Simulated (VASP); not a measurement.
# Au (P6_3/mmc) in VASP: relaxation of cell and atoms with LDA

Aim: the relaxation of cell and atoms of Au with LDA.

Everything below comes from runs of VASP 6.6.1. Logs are shortened: lines on timing, memory, paths and dates and some standing lists are left out, and cuts for length are marked.

## Step 1: The cell of the first run

It takes space group P6_3/mmc (No. 194, hexagonal). The conventional cell has a = 2.900 Å, b = 2.900 Å, c = 4.880 Å, α = 90.00°, β = 90.00°, γ = 120.00°. Au (site symmetry -6m2) has 12 Au at 2.90 to 2.96 Å within 3.8 Å.

This isn't the form of Au at room conditions, which is fcc.

## Step 2: Relaxation of cell and atoms, LDA

The input, INCAR:

```
PREC = Accurate
ENCUT = 500
EDIFF = 1E-7
ISMEAR = -1
SIGMA = 0.05
LREAL = F
LASPH = T
NELM = 120
ALGO = Normal
ISIF = 3
LWAVE = F
LCHARG = F
GGA = CA
IBRION = 2
NSW = 80
EDIFFG = -0.02
GGA_COMPAT = F
NELMIN = 4
```

The input, KPOINTS:

```
Automatic mesh
0
Gamma
  9 9 5
```

The input, POSCAR:

```
Au
1.0
    2.9000000000      0.0000000000      0.0000000000
   -1.4500000000      2.5114700000      0.0000000000
    0.0000000000      0.0000000000      4.8800000000
Au
2
Direct
    0.3333333333      0.6666666667      0.7500000000
    0.6666666667      0.3333333333      0.2500000000
```

Potentials or basis: VASP PAW LDA potentials, release 64 (Au).

The run is started by

```sh
cat potpaw_LDA.64/Au/POTCAR > POTCAR
mpirun -np 1 vasp_std > vasp.out
```

OUTCAR:

```text
PREC = Accurate
   ENCUT = 500
   EDIFF = 1E-7
   ISMEAR = -1
   LREAL = F
   LASPH = T
   NELM = 120
   ISIF = 3
   GGA = CA
   IBRION = 2
   NSW = 80
   EDIFFG = -0.02
   NELMIN = 4

 ion  position               nearest neighbor table
   1  0.333  0.667  0.750-   2 2.96   2 2.96   2 2.96   2 2.96   2 2.96   2 2.96
   2  0.667  0.333  0.250-   1 2.96   1 2.96   1 2.96   1 2.96   1 2.96   1 2.96

  LATTYP: Found a hexagonal cell.
 ALAT       =     2.9000000000
 C/A-ratio  =     1.6827586207

  Lattice vectors:

 A1 = (   2.9000000000,   0.0000000000,   0.0000000000)
 A2 = (  -1.4500000000,   2.5114700000,   0.0000000000)
 A3 = (   0.0000000000,   0.0000000000,   4.8800000000)

Analysis of symmetry for initial positions (statically):
=====================================================================
 Subroutine PRICEL returns:
 Original cell was already a primitive cell.

 Routine SETGRP: Setting up the symmetry group for a
 hexagonal supercell.

 Subroutine GETGRP returns: Found 24 space group operations
 (whereof 12 operations were pure point group operations)
 out of a pool of 24 trial point group operations.

The static configuration has the point symmetry D_3d.
 The point group associated with its full space group is D_6h.

Analysis of symmetry for dynamics (positions and initial velocities):
=====================================================================
 Subroutine PRICEL returns:
 Original cell was already a primitive cell.

 Routine SETGRP: Setting up the symmetry group for a
 hexagonal supercell.

 Subroutine GETGRP returns: Found 24 space group operations
 (whereof 12 operations were pure point group operations)
 out of a pool of 24 trial point group operations.

The dynamic configuration has the point symmetry D_3d.
 The point group associated with its full space group is D_6h.

 Subroutine INISYM returns: Found 24 space group operations
 (whereof 12 operations are pure point group operations),
 and found     1 'primitive' translations

----------------------------------------------------------------------------------------

                                     Primitive cell

  volume of cell :      35.5423

  direct lattice vectors                    reciprocal lattice vectors
     2.900000000  0.000000000  0.000000000     0.344827586  0.199086591  0.000000000
    -1.450000000  2.511470000  0.000000000     0.000000000  0.398173181  0.000000000
     0.000000000  0.000000000  4.880000000     0.000000000  0.000000000  0.204918033

  length of vectors
     2.900000000  2.899996821  4.880000000     0.398172745  0.398173181  0.204918033

  position of ions in fractional coordinates (direct lattice)
     0.333333333  0.666666667  0.750000000
     0.666666667  0.333333333  0.250000000

  ion indices of the primitive-cell ions
   primitive index   ion index
                 1           1
                 2           2

----------------------------------------------------------------------------------------

 KPOINTS: Automatic mesh

Automatic generation of k-mesh.
 Grid dimensions read from file:
 generate k-points for:    9    9    5

 Generating k-lattice:

  Cartesian coordinates                     Fractional coordinates (reciprocal lattice)
     0.038314176  0.022120732  0.000000000     0.111111111  0.000000000  0.000000000
     0.000000000  0.044241465  0.000000000     0.000000000  0.111111111  0.000000000
     0.000000000  0.000000000  0.040983607     0.000000000  0.000000000  0.200000000

  Length of vectors
     0.044241416  0.044241465  0.040983607

  Shift w.r.t. Gamma in fractional coordinates (k-lattice)
     0.000000000  0.000000000  0.000000000

 Subroutine IBZKPT returns following result:
 ===========================================

 Found     36 irreducible k-points:

 Following reciprocal coordinates:
            Coordinates               Weight
  0.000000  0.000000  0.000000      1.000000
  0.111111  0.000000  0.000000      6.000000
  0.222222  0.000000  0.000000      6.000000
  0.333333 -0.000000  0.000000      6.000000
  0.444444  0.000000  0.000000      6.000000
  0.111111  0.111111  0.000000      6.000000
[... 16 lines left out ...]
  0.333333  0.222222  0.200000     24.000000
  0.333333  0.333333  0.200000      4.000000
 [... further k-points ...]
   k-points           NKPTS =     36   k-points in BZ     NKDIM =     36   number of bands    NBANDS=     15
   number of dos      NEDOS =    301   number of ions     NIONS =      2
   total plane-waves  NPLWV =  20736
   dimension x,y,z NGX =    24 NGY =   24 NGZ =   36
   dimension x,y,z NGXF=    48 NGYF=   48 NGZF=   72
   ions per type =               2
   NGX,Y,Z   is equivalent  to a cutoff of  13.76, 13.76, 12.26 a.u.
   NGXF,Y,Z  is equivalent  to a cutoff of  27.52, 27.52, 24.53 a.u.
 SYSTEM =  unknown system
   PREC   = accura    normal or accurate (medium, high low for compatibility)
   ISTART =      0    job   : 0-new  1-cont  2-samecut
   ICHARG =      2    charge: 1-file 2-atom 10-const
   ISPIN  =      1    spin polarized calculation?
   LNONCOLLINEAR =      F non collinear calculations
   LSORBIT =      F    spin-orbit coupling
   LASPH  =      T    aspherical Exc in radial PAW
   ENCUT  =  500.0 eV  36.75 Ry    6.06 a.u.   5.29  5.29  8.90*2*pi/ulx,y,z
   NELM   =    120;   NELMIN=  4; NELMDL= -5     # of ELM steps
   EDIFF  = 0.1E-06   stopping-criterion for ELM
   LREAL  =      F    real-space projection
   EDIFFG = -.2E-01   stopping-criterion for IOM
   NSW    =     80    number of steps for IOM
   IBRION =      2    ionic relax: 0-MD 1-quasi-New 2-CG
   NFREE  =      1    steps in history (QN), initial steepest desc. (CG)
   ISIF   =      3    stress and relaxation
   ISYM   =      2    0-nonsym 1-usesym 2-fastsym
   POTIM  = 0.5000    time-step for ionic-motion
   TEBEG  =    0.0;   TEEND  =   0.0 temperature during run
   PSTRESS=    0.0 pullay stress
   NELECT =      22.0000    total number of electrons
   NUPDOWN=      -1.0000    fix difference up-down
   EMIN   =  10.00;   EMAX   =-10.00  energy-range for DOS
   EFERMI =   0.00;   METHOD = LEGACY
   ISMEAR =    -1;   SIGMA  =   0.05  broadening in eV -4-tet -1-fermi 0-gaus
   EFERMI_NEDOS =   21; number of points for ismear=-14 and -15
   IALGO  =     38    algorithm
   IMIX   =      4    mixing-type and parameters
     AMIX     =   0.40;   BMIX     =  1.00
     AMIX_MAG =   1.60;   BMIX_MAG =  1.00
  volume/ion in A,a.u.               =      17.77       119.93
  Fermi-wavevector in a.u.,A,eV,Ry     =   1.395191  2.636529 26.484543  1.946559
  Thomas-Fermi vector in A             =   2.518667
   LORBIT       =      0    0 simple, 1 ext, 2 COOP (PROOUT), +10 PAW based schemes
   GGA     = CA    functional components
   LHFCALC =     F    Hartree Fock is set to
   AEXX    =    0.0000 exact exchange contribution
   IVDW    =     0    specifies the selected vdW correction
   LEPSILON=     F    determine dielectric tensor
   LRPA    =     F    only Hartree local field effects (RPA)
 conjugate gradient relaxation of ions
 non-spin polarized calculation
  energy-cutoff  :      500.00
  volume of cell :       35.54
 maximum number of plane-waves:       915
 NGX is ok and might be reduce to    24

--------------------------------------- Ionic step        1  -------------------------------------------

 number of electron      22.0000002 magnetization

 Free energy of the ion-electron system (eV)
  ---------------------------------------------------
  ext. energy  EPLUGINS =         0.00000000
  ---------------------------------------------------
  free energy    TOTEN  =        -8.84822823 eV

  energy without entropy =       -8.84688400  energy(sigma->0) =       -8.84755612

------------------------ aborting loop because EDIFF is reached ----------------------------------------

  FORCE on cell =-STRESS in cart. coord.  units (eV):
  Direction    XX          YY          ZZ          XY          YZ          ZX
  --------------------------------------------------------------------------------------
  -------------------------------------------------------------------------------------
  Total       -2.3246688     -2.3246620     -2.4141939      0.0000000      0.0000000      0.0000000
  in kB     -104.7914503   -104.7911439   -108.8270626      0.0000000      0.0000000      0.0000000
  external PRESSURE =    -106.1365523 kB  Pullay stress =       0.0000000 kB
[... 21 lines left out ...]
  energy  without entropy=       -8.8468840025  energy(sigma->0) =       -8.84755612

--------------------------------------- Ionic step        2  -------------------------------------------

 number of electron      22.0000001 magnetization

 E-fermi :  11.8057     XC(G=0): -13.7661

 val. band max:       11.7092327048   @ k =   0.1111   0.1111   0.2000
 cond. band min:      11.9317282593   @ k =   0.1111   0.0000   0.0000
 fundamental gap:      0.2224955545
 Fermi energy:        11.8056845738

 k-point     1 :       0.0000    0.0000    0.0000
  band No.  band energies     occupation
      1       0.3021      2.00000
      2       2.9403      2.00000
      3       5.9875      2.00000
      4       6.3438      2.00000
      5       6.3438      2.00000
      6       6.7482      2.00000
      7       6.7482      2.00000
      8       7.6266      2.00000
      9       7.6266      2.00000
     10       9.3711      2.00000
     11       9.3711      2.00000
     12       9.8382      2.00000
     13      15.1213      0.00000
     14      26.0747      0.00000
     15      27.3440      0.00000
[... 397 lines left out ...]
 k-point    24 :       0.3333    0.3333    0.2000
  band No.  band energies     occupation
      1       4.5066      2.00000
      2       4.8611      2.00000
      3       4.8611      2.00000
      4       5.6288      2.00000
      5       6.1691      2.00000
      6       6.1691      2.00000
      7       7.3142      2.00000
      8       8.5978      2.00000
      9       9.1695      2.00000
     10       9.1695      2.00000
     11      14.7253      0.00000
     12      14.7253      0.00000
     13      16.5590      0.00000
     14      20.1913      0.00000
     15      20.1913      0.00000

 [... further k-points ...]

------------------------ aborting loop because EDIFF is reached ----------------------------------------

  FORCE on cell =-STRESS in cart. coord.  units (eV):
  Direction    XX          YY          ZZ          XY          YZ          ZX
  --------------------------------------------------------------------------------------
  -------------------------------------------------------------------------------------
  Total        5.5458966      5.5458823      5.0147657      0.0000000     -0.0000000      0.0000000
  in kB      297.9321971    297.9314296    269.3992136      0.0000000     -0.0000000      0.0000000
  external PRESSURE =     288.4209468 kB  Pullay stress =       0.0000000 kB
[... 237 lines left out ...]
  energy  without entropy=       -8.9290163473  energy(sigma->0) =       -8.92962377

--------------------------------------- Ionic step        9  -------------------------------------------

 number of electron      22.0000001 magnetization

 Free energy of the ion-electron system (eV)
  ---------------------------------------------------
  ext. energy  EPLUGINS =         0.00000000
  ---------------------------------------------------
  free energy    TOTEN  =        -8.93029253 eV

  energy without entropy =       -8.92907913  energy(sigma->0) =       -8.92968583

 E-fermi :   9.7413     XC(G=0): -13.1250

 val. band max:        9.6311071825   @ k =   0.1111   0.1111   0.2000
 cond. band min:       9.9501746358   @ k =   0.2222   0.0000   0.2000
 fundamental gap:      0.3190674533
 Fermi energy:         9.7413366006

 k-point     1 :       0.0000    0.0000    0.0000
  band No.  band energies     occupation
      1      -0.4715      2.00000
      2       2.0529      2.00000
      3       4.7086      2.00000
      4       4.9786      2.00000
      5       4.9786      2.00000
      6       5.3159      2.00000
      7       5.3160      2.00000
      8       6.0125      2.00000
      9       6.0125      2.00000
     10       7.4866      2.00000
     11       7.4866      2.00000
     12       8.4223      2.00000
     13      12.5625      0.00000
     14      24.2107      0.00000
     15      25.4692      0.00000
[... 397 lines left out ...]
 k-point    24 :       0.3333    0.3333    0.2000
  band No.  band energies     occupation
      1       3.4605      2.00000
      2       3.7208      2.00000
      3       3.7208      2.00000
      4       4.4190      2.00000
      5       4.8584      2.00000
      6       4.8584      2.00000
      7       5.8211      2.00000
      8       6.8816      2.00000
      9       7.3299      2.00000
     10       7.3299      2.00000
     11      12.3662      0.00000
     12      12.3662      0.00000
     13      14.1844      0.00000
     14      17.4364      0.00000
     15      17.4364      0.00000

 [... further k-points ...]

------------------------ aborting loop because EDIFF is reached ----------------------------------------

  FORCE on cell =-STRESS in cart. coord.  units (eV):
  Direction    XX          YY          ZZ          XY          YZ          ZX
  --------------------------------------------------------------------------------------
  -------------------------------------------------------------------------------------
  Total       -0.0001743     -0.0001743     -0.0015087      0.0000000      0.0000000      0.0000000
  in kB       -0.0083993     -0.0083992     -0.0726885      0.0000000      0.0000000      0.0000000
  external PRESSURE =      -0.0298290 kB  Pullay stress =       0.0000000 kB
[... 17 lines left out ...]
  FREE ENERGIE OF THE ION-ELECTRON SYSTEM (eV)
  ---------------------------------------------------
  free  energy   TOTEN  =        -8.9302925308 eV

  energy  without entropy=       -8.9290791290  energy(sigma->0) =       -8.92968583

 reached required accuracy - stopping structural energy minimisation
```

Wall time 51 s (1 thread of Intel Xeon 8481C, shared host); peak memory 0.16 GiB.

Results:

| Property | Result |
| --- | --- |
| Free energy | -8.9303 eV |
| Relaxed volume | 16.63 Å³/atom |
| Relaxed cell | a = 2.844 Å, b = 2.844 Å, c = 4.749 Å, α = 90.00°, β = 90.00°, γ = 120.00° |
| Space group after relaxing (to 0.1 Å) | P6_3/mmc (No. 194) |
| Energy gained by relaxing | 41.0 meV/atom |
| Ionic steps | 9 |
| Pressure after relaxing | 0.0 GPa |
| Band gap on the k mesh | zero (bands 11 and 12 overlap by 6.22 eV) |

Step by step:
```
step  energy change (eV)  largest force (eV/Å)  pressure (GPa)  volume (Å³)
   1              0.0000                0.0000          -10.61        35.54
   2              0.1926                0.0000           28.84        29.82
   3             -0.0814                0.0000           -0.39        33.33
   4             -0.0815                0.0000           -0.08        33.28
   5             -0.0815                0.0000            0.18        33.23
   6             -0.0820                0.0000            0.20        33.22
   7             -0.0820                0.0000            0.20        33.22
   8             -0.0820                0.0000           -0.33        33.31
   9             -0.0821                0.0000            0.00        33.25
```

Final structure:
```xyz
2
Lattice="2.8436 0.0000 0.0000 -1.4218 2.4627 0.0000 0.0000 0.0000 4.7485" Properties=species:S:1:pos:R:3 pbc="T T T"
Au    0.0000    1.6418    3.5614
Au    1.4218    0.8209    1.1871
```

Levels at points of the mesh, in eV from the Fermi level:
| k point | band 9 | band 10 | band 11 | band 12 | band 13 | band 14 |
| --- | --- | --- | --- | --- | --- | --- |
| (0.00, 0.00, 0.00) | -3.73 | -2.25 | -2.25 | -1.32 | 2.82 | 14.47 |

Caveat: spin-orbit coupling is left out, which moves the levels of the heavy elements. LDA usually gives volumes a few per cent too small.

The gap in the log of VASP goes by the Fermi energy; the results here count the filled bands.